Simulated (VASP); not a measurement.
A run of VASP 6.6.1 is set up as follows.

File INCAR:

```
ALGO = Normal
DIPOL = 0.5 0.5 0.362
EDIFF = 1E-6
ENCUT = 400
GGA = PE
GGA_COMPAT = False
IDIPOL = 3
ISIF = 2
ISMEAR = 0
IVDW = 13
LASPH = True
LCHARG = False
LDIPOL = True
LREAL = False
LWAVE = False
NBANDS = 19
NELM = 120
NELMDL = -8
PREC = Accurate
SIGMA = 0.04
```

Contents of KPOINTS:

```
k-points
0
Gamma
  12 12 1
```

File POSCAR:

```
ZrS2
1.0
    3.7110028940      0.0000000000      0.0000000000
   -1.8555014470      3.2138227797      0.0000000000
    0.0000000000      0.0000000000     24.2600000000
S Zr
2 1
Direct
    0.3333333333      0.6666666667      0.3036437779
    0.6666666667      0.3333333333      0.4212703801
    0.0000000000      0.0000000000      0.3624893391
```

Potentials or basis: VASP PAW PBE potentials, release 64 (S, Zr_sv).

The run is started by

```sh
$ cat potpaw_PBE.64/S/POTCAR potpaw_PBE.64/Zr_sv/POTCAR > POTCAR
$ mpirun -np 1 vasp_std > vasp.out
```

(1) What does it give for the dispersion energy per atom?

(2) Estimate the largest force.

Results:

(1) -0.195 eV.

(2) 0.020 eV/Å.

The PBE+D4 single point behind this (3 atoms in its input) took 93 s of wall time on one MPI rank of Intel Xeon (Emerald Rapids). The host was shared, so the time is rough.
